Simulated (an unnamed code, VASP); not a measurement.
CdTe: VASP beside the unnamed code

The input INCAR:

```
ALGO = Normal ; DIPOL = 0.5 0.5 0.437
EDIFF = 1E-6 ; ENCUT = 400
GGA = PE ; GGA_COMPAT = F
IDIPOL = 3 ; ISIF = 2
ISMEAR = 0 ; IVDW = 12
LASPH = T ; LCHARG = F
LDIPOL = T ; LREAL = F
LWAVE = F ; NBANDS = 46
NELM = 120 ; NELMDL = -8
PREC = Accurate ; SIGMA = 0.05
```

Contents of KPOINTS:

```
k-points
0
Gamma
  3 3 1
```

The input POSCAR:

```
CdTe
1.0
    9.3593983092      0.0000000000      0.0000000000
   -4.6796991546      8.1054766999      0.0000000000
    0.0000000000      0.0000000000     23.3709776790
Cd Te
4 4
Direct
    0.1364906995      0.3121203924      0.4368669433
    0.1294797981      0.8099313709      0.4443724739
    0.6358305665      0.3174425159      0.4453232573
    0.6373141597      0.8094276591      0.4451529294
    0.3037005072      0.1431153985      0.4126183644
    0.3037555738      0.6496473259      0.4140671314
    0.7984558646      0.1445948838      0.4167668626
    0.8016696473      0.6458020715      0.4840898887
```

Input for the unnamed code:

```yaml
crystal:
  lattice:
    - [9.3593983092, 0.0, 0.0]
    - [-4.6796991546, 8.1054766999, 0.0]
    - [0.0, 0.0, 23.370977679]
  atoms:
    - { symbol: Cd, position: [0.1364906995, 0.3121203924, 0.4368669433] }
    - { symbol: Cd, position: [0.1294797981, 0.8099313709, 0.4443724739] }
    - { symbol: Cd, position: [0.6358305665, 0.3174425159, 0.4453232573] }
    - { symbol: Cd, position: [0.6373141597, 0.8094276591, 0.4451529294] }
    - { symbol: Te, position: [0.3037005072, 0.1431153985, 0.4126183644] }
    - { symbol: Te, position: [0.3037555738, 0.6496473259, 0.4140671314] }
    - { symbol: Te, position: [0.7984558646, 0.1445948838, 0.4167668626] }
    - { symbol: Te, position: [0.8016696473, 0.6458020715, 0.4840898887] }
basis:
  ecutwfc: 420.0
  fft_grid_basis: typed
kpoints:
  mp_grid: { grid: [3, 3, 1] }
hamiltonian:
  xc: pbe
  dispersion: d3bj
  pseudopotentials: { kind: paw }
scf:
  occupations: { method: gaussian, width: 0.05 }
output:
  forces: true
  eigenvalues: true
  write_density: true
  volumetric_format: npy
efield:
  axis: 3
  dipole_correction: true
  ramp_width: 0.04
```

Alike in both runs: task single point; functional PBE; dispersion D3(BJ); k mesh 3 × 3 × 1; occupations gaussian, width 0.05 eV; no spin polarisation.

```csv
,VASP,unnamed code
version,VASP 6.6.1,unnamed code
potentials or method,"VASP PAW PBE potentials, release 64 (Cd, Te), cutoff 400 eV","scalar-relativistic, plane waves, PAW"
valence electrons in the cell,72,144
```

|  | VASP | unnamed code | unnamed code less VASP |
| --- | --- | --- | --- |
| gap on the k mesh at the Fermi level (eV) | 1.54 | 1.55 | +0.012 |
| rms of the force components (eV/Å) | 0.011 | 0.012 | +0.0011 |

Atom by atom the forces differ by 0.004 eV/Å (rms over components). VASP's potentials hold 72 valence electrons a cell and the unnamed code's 144, so a difference there can come from the potentials and not from the codes.

Neither program's run includes spin-orbit coupling.

Cost of the runs:

- unnamed code: 28 s of wall time on 4 threads of an Arm Neoverse V2, started by `dft run input.yaml --threads 4 --pin off --max-ram 8847MiB --backend cpu --events-out ev --progress --plain --runs-dir out`.

Each run was timed once on a shared host, so it is rough. A run may also have computed things that aren't shown. The unnamed code was a development build.
